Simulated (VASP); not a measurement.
Crystal: Ga4AsP3.

```
CELL_PARAMETERS angstrom
5.40802 0.00000 0.00000
0.00000 5.40802 0.00000
0.00000 0.00000 5.40802
ATOMIC_POSITIONS crystal
Ga 0.75000 0.75000 0.75000
Ga 0.75000 0.25000 0.25000
Ga 0.25000 0.75000 0.25000
Ga 0.25000 0.25000 0.75000
P 0.50000 0.50000 0.00000
P 0.50000 0.00000 0.50000
P 0.00000 0.50000 0.50000
As 0.00000 0.00000 0.00000
```

| Quantity | Value |
| --- | --- |
| Program | VASP 6.6.1 |
| Task | relaxation of cell and atoms |
| Functional | PBE |
| Potentials or basis | VASP PAW PBE potentials, release 64 (Ga_d, P, As) |
| Cutoff | 600 eV |
| k mesh | 4 × 4 × 4 |
| Occupations | gaussian, width 0.1 eV |
| Spin | no spin polarisation |

At the start: pressure 7.7 GPa; volume 19.77 Å³/atom.

Task: How do energy, volume and symmetry change on relaxing?

Result: Over 6 steps the energy falls by 47.3 meV/atom and the volume is 21.49 Å³/atom (+8.7 %); space group P-43m (No. 215, to 0.1 Å) before and after.

The path:
```tsv
step	energy change (eV)	largest force (eV/Å)	pressure (GPa)	volume (Å³)
1	0.0000	0.8107	7.69	158.17
2	-0.2908	0.0269	-3.14	180.89
3	-0.3704	0.2405	-0.27	173.06
4	-0.3703	0.2496	-0.16	172.76
5	-0.3778	0.0836	0.06	172.20
6	-0.3785	0.0086	0.16	171.95
```

Final structure:
```
Ga P As
1.0
     5.56079    0.00000    0.00000
     0.00000    5.56079    0.00000
     0.00000    0.00000    5.56079
Ga P As
4 3 1
Direct
  0.74554 0.74554 0.74554
  0.74554 0.25446 0.25446
  0.25446 0.74554 0.25446
  0.25446 0.25446 0.74554
  0.50000 0.50000 0.00000
  0.50000 0.00000 0.50000
  0.00000 0.50000 0.50000
  0.00000 0.00000 0.00000
```

The PBE cell relaxation behind this (8 atoms in its input) took 4 min on one MPI rank of Intel Xeon 6975P-C (Granite Rapids). Command: `mpirun -np 1 vasp_std > vasp.out`. The host was shared with other jobs, which can slow a run.
